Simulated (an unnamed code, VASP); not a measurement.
# Two plane-wave programs on Br

The input INCAR:

```
PREC     = Accurate       # precision mode
ENCUT    = 600            # plane-wave cutoff, eV
EDIFF    = 1E-6           # SCF threshold, eV
ISMEAR   = -1             # smearing method
SIGMA    = 0.05           # smearing width, eV
LREAL    = F              # projectors in reciprocal space
LASPH    = T              # aspherical terms in the spheres
NELM     = 80             # most SCF steps
ALGO     = Normal         # electronic algorithm
ISIF     = 3              # what is computed and relaxed
LWAVE    = F              # write WAVECAR
LCHARG   = F              # write CHGCAR
GGA      = PE             # functional
IBRION   = 2              # ionic algorithm
NSW      = 80             # ionic steps
EDIFFG   = -0.01          # ionic threshold
```

KPOINTS

```
regular mesh
0
Gamma
  5 5 2
```

File POSCAR:

```
Br
1.0
    3.2836000000     -2.2339000000      0.0000000000
    3.2836000000      2.2339000000      0.0000000000
    0.0000000000      0.0000000000      8.6938000000
Br
4
Direct
    0.8610000000      0.1390000000      0.1114000000
    0.6390000000      0.3610000000      0.6114000000
    0.1390000000      0.8610000000      0.8886000000
    0.3610000000      0.6390000000      0.3886000000
```

Input for the unnamed code:

```yaml
crystal:
  lattice:
    - [3.2836, -2.2339, 0.0]
    - [3.2836, 2.2339, 0.0]
    - [0.0, 0.0, 8.6938]
  atoms:
    - { symbol: Br, position: [0.861, 0.139, 0.1114] }
    - { symbol: Br, position: [0.639, 0.361, 0.6114] }
    - { symbol: Br, position: [0.139, 0.861, 0.8886] }
    - { symbol: Br, position: [0.361, 0.639, 0.3886] }
hamiltonian:
  xc: pbe
  pseudopotentials:
    kind: paw
    paw:
      Br: "pseudopotentials/Br.paw"
basis:
  ecutwfc: 420
  fft_grid_basis: typed
kpoints:
  mp_grid: { grid: [5, 5, 2], shift: [0, 0, 0] }
magnetization:
  spin_polarized: false
scf:
  occupations: { method: fermi_dirac, width: 0.05 }
relax:
  max_steps: 60
  f_tol: 0.01
  cell: {}
```

Alike in both runs: task relaxation of cell and atoms; functional PBE; k mesh 5 × 5 × 2; occupations fermi-dirac, width 0.05 eV; no spin polarisation.

|  | VASP | unnamed code |
| --- | --- | --- |
| version | VASP 6.6.1 | unnamed code |
| potentials or method | VASP PAW PBE potentials, release 64 (Br), cutoff 600 eV | plane waves (420 eV) with PAW, scalar-relativistic |
| valence electrons in the cell | 28 | 28 |

The unnamed code gave:

| Quantity | Value |
| --- | --- |
| relaxed volume (Å³/atom) | 40.01 |
| relaxed length of the cell vector where the two differ most in proportion (Å) | 4.794 |

Estimate VASP's values.

relaxed volume (Å³/atom): 39.51; relaxed length of the cell vector where the two differ most in proportion (Å): 4.755.

Noted on VASP's run: the volume moved by over 15 %.
